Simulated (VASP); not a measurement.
# PdCl (Fm-3m) in VASP: single point with PBE

Aim: the single point of PdCl with PBE.

All numbers are computed with VASP 6.6.1; they aren't measurements. Logs are shortened: lines on timing, memory, paths and dates and some standing lists are left out, and cuts for length are marked.

### Step 1. The cell of the first run

Symmetry: Fm-3m, No. 225, cubic system. The conventional cell has a = 5.255 Å, b = 5.255 Å, c = 5.255 Å, α = 90.00°, β = 90.00°, γ = 90.00°. Pd (site symmetry m-3m) has 6 Cl at 2.63 Å within 3.5 Å. Within 3.5 Å of Cl (site symmetry m-3m) lie 6 Pd at 2.63 Å.

### Step 2. Single point, PBE

The input, INCAR:

```
PREC = Accurate ; ENCUT = 500
EDIFF = 1E-6 ; ISMEAR = -1
SIGMA = 0.1 ; LREAL = F
LASPH = T ; NELM = 120
ALGO = Normal ; ISIF = 2
LWAVE = F ; LCHARG = T
GGA = PE ; LELF = T
LVHAR = T ; NBANDS = 16
GGA_COMPAT = F
```

The input, KPOINTS:

```
Automatic mesh
0
Gamma
  11 11 11
```

The input, POSCAR:

```
PdCl
1.0
    0.0000000000      2.6275900000      2.6275900000
    2.6275900000      0.0000000000      2.6275900000
    2.6275900000      2.6275900000      0.0000000000
Pd Cl
1 1
Direct
    0.0000000000      0.0000000000      0.0000000000
    0.5000000000      0.5000000000      0.5000000000
```

Potentials or basis: VASP PAW PBE potentials, release 64 (Pd, Cl).

Started as:

```bash
$ cat potpaw_PBE.64/Pd/POTCAR potpaw_PBE.64/Cl/POTCAR > POTCAR
$ mpirun -np 1 vasp_std > vasp.out
```

OUTCAR:

```text
PREC = Accurate
   ENCUT = 500
   EDIFF = 1E-6
   ISMEAR = -1
   LREAL = F
   LASPH = T
   NELM = 120
   ISIF = 2
   GGA = PE

 ion  position               nearest neighbor table
   1  0.000  0.000  0.000-   2 2.63   2 2.63   2 2.63   2 2.63   2 2.63   2 2.63
   2  0.500  0.500  0.500-   1 2.63   1 2.63   1 2.63   1 2.63   1 2.63   1 2.63

  LATTYP: Found a face centered cubic cell.
 ALAT       =     5.2551800000

  Lattice vectors:

 A1 = (   0.0000000000,   2.6275900000,   2.6275900000)
 A2 = (   2.6275900000,   0.0000000000,   2.6275900000)
 A3 = (   2.6275900000,   2.6275900000,   0.0000000000)

Analysis of symmetry for initial positions (statically):
=====================================================================
 Subroutine PRICEL returns:
 Original cell was already a primitive cell.

 Routine SETGRP: Setting up the symmetry group for a
 face centered cubic supercell.

 Subroutine GETGRP returns: Found 48 space group operations
 (whereof 48 operations were pure point group operations)
 out of a pool of 48 trial point group operations.

The static configuration has the point symmetry O_h .

Analysis of symmetry for dynamics (positions and initial velocities):
=====================================================================
 Subroutine PRICEL returns:
 Original cell was already a primitive cell.

 Routine SETGRP: Setting up the symmetry group for a
 face centered cubic supercell.

 Subroutine GETGRP returns: Found 48 space group operations
 (whereof 48 operations were pure point group operations)
 out of a pool of 48 trial point group operations.

The dynamic configuration has the point symmetry O_h .

 Subroutine INISYM returns: Found 48 space group operations
 (whereof 48 operations are pure point group operations),
 and found     1 'primitive' translations

----------------------------------------------------------------------------------------

                                     Primitive cell

  volume of cell :      36.2830

  direct lattice vectors                    reciprocal lattice vectors
     0.000000000  2.627590000  2.627590000    -0.190288439  0.190288439  0.190288439
     2.627590000  0.000000000  2.627590000     0.190288439 -0.190288439  0.190288439
     2.627590000  2.627590000  0.000000000     0.190288439  0.190288439 -0.190288439

  length of vectors
     3.715973414  3.715973414  3.715973414     0.329589245  0.329589245  0.329589245

  position of ions in fractional coordinates (direct lattice)
     0.000000000  0.000000000  0.000000000
     0.500000000  0.500000000  0.500000000

  ion indices of the primitive-cell ions
   primitive index   ion index
                 1           1
                 2           2

----------------------------------------------------------------------------------------

 KPOINTS: Automatic mesh

Automatic generation of k-mesh.
 Grid dimensions read from file:
 generate k-points for:   11   11   11

 Generating k-lattice:

  Cartesian coordinates                     Fractional coordinates (reciprocal lattice)
    -0.017298949  0.017298949  0.017298949     0.090909091  0.000000000  0.000000000
     0.017298949 -0.017298949  0.017298949     0.000000000  0.090909091  0.000000000
     0.017298949  0.017298949 -0.017298949     0.000000000  0.000000000  0.090909091

  Length of vectors
     0.029962659  0.029962659  0.029962659

  Shift w.r.t. Gamma in fractional coordinates (k-lattice)
     0.000000000  0.000000000  0.000000000

 Subroutine IBZKPT returns following result:
 ===========================================

 Found     56 irreducible k-points:

 Following reciprocal coordinates:
            Coordinates               Weight
  0.000000  0.000000  0.000000      1.000000
  0.090909  0.000000  0.000000      8.000000
  0.181818  0.000000  0.000000      8.000000
  0.272727  0.000000  0.000000      8.000000
  0.363636  0.000000  0.000000      8.000000
  0.454545  0.000000  0.000000      8.000000
[... 16 lines left out ...]
 -0.272727  0.181818  0.000000     24.000000
 -0.181818  0.181818  0.000000     12.000000
 [... further k-points ...]
   k-points           NKPTS =     56   k-points in BZ     NKDIM =     56   number of bands    NBANDS=     16
   number of dos      NEDOS =    301   number of ions     NIONS =      2
   total plane-waves  NPLWV =  21952
   dimension x,y,z NGX =    28 NGY =   28 NGZ =   28
   dimension x,y,z NGXF=    56 NGYF=   56 NGZF=   56
   ions per type =               1   1
   NGX,Y,Z   is equivalent  to a cutoff of  12.53, 12.53, 12.53 a.u.
   NGXF,Y,Z  is equivalent  to a cutoff of  25.05, 25.05, 25.05 a.u.
 SYSTEM =  unknown system
   PREC   = accura    normal or accurate (medium, high low for compatibility)
   ISTART =      0    job   : 0-new  1-cont  2-samecut
   ICHARG =      2    charge: 1-file 2-atom 10-const
   ISPIN  =      1    spin polarized calculation?
   LNONCOLLINEAR =      F non collinear calculations
   LSORBIT =      F    spin-orbit coupling
   LASPH  =      T    aspherical Exc in radial PAW
   ENCUT  =  500.0 eV  36.75 Ry    6.06 a.u.   6.78  6.78  6.78*2*pi/ulx,y,z
   NELM   =    120;   NELMIN=  2; NELMDL= -5     # of ELM steps
   EDIFF  = 0.1E-05   stopping-criterion for ELM
   LREAL  =      F    real-space projection
   EDIFFG = 0.1E-04   stopping-criterion for IOM
   NSW    =      0    number of steps for IOM
   IBRION =     -1    ionic relax: 0-MD 1-quasi-New 2-CG
   NFREE  =      0    steps in history (QN), initial steepest desc. (CG)
   ISIF   =      2    stress and relaxation
   ISYM   =      2    0-nonsym 1-usesym 2-fastsym
   POTIM  = 0.5000    time-step for ionic-motion
   TEBEG  =    0.0;   TEEND  =   0.0 temperature during run
   PSTRESS=    0.0 pullay stress
   NELECT =      17.0000    total number of electrons
   NUPDOWN=      -1.0000    fix difference up-down
   EMIN   =  10.00;   EMAX   =-10.00  energy-range for DOS
   EFERMI =   0.00;   METHOD = LEGACY
   ISMEAR =    -1;   SIGMA  =   0.10  broadening in eV -4-tet -1-fermi 0-gaus
   EFERMI_NEDOS =   21; number of points for ismear=-14 and -15
   IALGO  =     38    algorithm
   IMIX   =      4    mixing-type and parameters
     AMIX     =   0.40;   BMIX     =  1.00
     AMIX_MAG =   1.60;   BMIX_MAG =  1.00
  volume/ion in A,a.u.               =      18.14       122.42
  Fermi-wavevector in a.u.,A,eV,Ry     =   1.271521  2.402826 21.997432  1.616766
  Thomas-Fermi vector in A             =   2.404450
   LORBIT       =      0    0 simple, 1 ext, 2 COOP (PROOUT), +10 PAW based schemes
   GGA     = PE    functional components
   LHFCALC =     F    Hartree Fock is set to
   AEXX    =    0.0000 exact exchange contribution
   IVDW    =     0    specifies the selected vdW correction
   LEPSILON=     F    determine dielectric tensor
   LRPA    =     F    only Hartree local field effects (RPA)
 non-spin polarized calculation
  energy-cutoff  :      500.00
  volume of cell :       36.28
 maximum number of plane-waves:       941
   NGX = 13   NGY = 13   NGZ = 13

 number of electron      16.9999993 magnetization

 Free energy of the ion-electron system (eV)
  ---------------------------------------------------
  ext. energy  EPLUGINS =         0.00000000
  ---------------------------------------------------
  free energy    TOTEN  =        -7.01943926 eV

  energy without entropy =       -6.96764930  energy(sigma->0) =       -6.99354428

 E-fermi :   6.5011     XC(G=0): -10.9294

 val. band max:        6.4876615407   @ k =  -0.3636   0.0909   0.0000
 cond. band min:       6.5254712335   @ k =  -0.2727   0.3636   0.0909
 fundamental gap:      0.0378096928
 Fermi energy:         6.5010655696

 k-point     1 :       0.0000    0.0000    0.0000
  band No.  band energies     occupation
      1     -10.4999      2.00000
      2       2.8273      2.00000
      3       2.8273      2.00000
      4       2.8273      2.00000
      5       4.3826      2.00000
      6       4.3826      2.00000
[... 8 lines left out ...]
     15      20.8073      0.00000
     16      20.8073      0.00000

 k-point     2 :       0.0909    0.0000    0.0000
  band No.  band energies     occupation
      1     -10.4532      2.00000
      2       2.3794      2.00000
      3       2.5378      2.00000
      4       2.5378      2.00000
      5       4.4368      2.00000
      6       4.4368      2.00000
[... 8 lines left out ...]
     15      19.4696      0.00000
     16      19.4696      0.00000

 k-point     3 :       0.1818    0.0000    0.0000
  band No.  band energies     occupation
      1     -10.3240      2.00000
      2       1.4930      2.00000
      3       2.0336      2.00000
      4       2.0336      2.00000
      5       4.5840      2.00000
      6       4.5840      2.00000
[... 8 lines left out ...]
     15      18.7865      0.00000
     16      19.6492      0.00000

 k-point     4 :       0.2727    0.0000    0.0000
  band No.  band energies     occupation
      1     -10.1454      2.00000
      2       0.6072      2.00000
      3       1.5849      2.00000
      4       1.5849      2.00000
      5       4.7876      2.00000
      6       4.7876      2.00000
[... 8 lines left out ...]
     15      18.9015      0.00000
     16      19.8975      0.00000
[... 324 lines left out ...]
 k-point    22 :      -0.3636    0.1818    0.0000
  band No.  band energies     occupation
      1      -9.8567      2.00000
      2      -0.1146      2.00000
      3       1.1243      2.00000
      4       1.1262      2.00000
      5       5.0414      2.00000
      6       5.0415      2.00000
[... 8 lines left out ...]
     15      20.3115      0.00000
     16      22.1597      0.00000

 k-point    23 :      -0.2727    0.1818    0.0000
  band No.  band energies     occupation
      1      -9.9600      2.00000
      2       0.1167      2.00000
      3       1.1979      2.00000
      4       1.4361      2.00000
      5       4.8685      2.00000
      6       4.9807      2.00000
[... 8 lines left out ...]
     15      20.6209      0.00000
     16      22.3465      0.00000

 k-point    24 :      -0.1818    0.1818    0.0000
  band No.  band energies     occupation
      1     -10.1026      2.00000
      2       0.5142      2.00000
      3       1.3963      2.00000
      4       1.8101      2.00000
      5       4.7062      2.00000
      6       4.8833      2.00000
[... 8 lines left out ...]
     15      20.2895      0.00000
     16      21.9338      0.00000

 [... further k-points ...]

------------------------ aborting loop because EDIFF is reached ----------------------------------------

  FORCE on cell =-STRESS in cart. coord.  units (eV):
  Direction    XX          YY          ZZ          XY          YZ          ZX
  --------------------------------------------------------------------------------------
  -------------------------------------------------------------------------------------
  Total        0.2245509      0.2245509      0.2245509     -0.0000000     -0.0000000      0.0000000
  in kB        9.9156836      9.9156836      9.9156836     -0.0000000     -0.0000000      0.0000000
  external PRESSURE =       9.9156836 kB  Pullay stress =       0.0000000 kB

 VOLUME and BASIS-vectors are now :
 -----------------------------------------------------------------------------
  energy-cutoff  :      500.00
  volume of cell :       36.28
      direct lattice vectors                 reciprocal lattice vectors
     0.000000000  2.627590000  2.627590000    -0.190288439  0.190288439  0.190288439
     2.627590000  0.000000000  2.627590000     0.190288439 -0.190288439  0.190288439
     2.627590000  2.627590000  0.000000000     0.190288439  0.190288439 -0.190288439

 POSITION                                       TOTAL-FORCE (eV/Angst)
 -----------------------------------------------------------------------------------
      0.00000      0.00000      0.00000         0.000000     -0.000000     -0.000000
      2.62759      2.62759      2.62759         0.000000      0.000000      0.000000
 -----------------------------------------------------------------------------------
    total drift:                                0.000000      0.000000      0.000000

  FREE ENERGIE OF THE ION-ELECTRON SYSTEM (eV)
  ---------------------------------------------------
  free  energy   TOTEN  =        -7.0194392624 eV

  energy  without entropy=       -6.9676493028  energy(sigma->0) =       -6.99354428
```

Run time: 26 s. Hardware: 1 thread of Intel Xeon (Emerald Rapids), shared host; peak memory 0.17 GiB.

What came out:

| Quantity | Value |
| --- | --- |
| Free energy | -7.0194 eV |
| Pressure | 1.0 GPa |
| Band gap on the k mesh | zero (an odd number of electrons rules out a gap without spin polarisation) |

Levels at points of the mesh, in eV from the Fermi level:
```tsv
k point	band 6	band 7	band 8	band 9	band 10	band 11	band 12	band 13
(0.00, 0.00, 0.00)	-2.12	-2.12	-2.11	-2.11	0.92	10.90	10.90	10.90
```

Caveat: an odd number of electrons without spin polarisation forces a metal; a magnetic or distorted state may lie lower.

The gap in the log of VASP goes by the Fermi energy; the results here count the filled bands.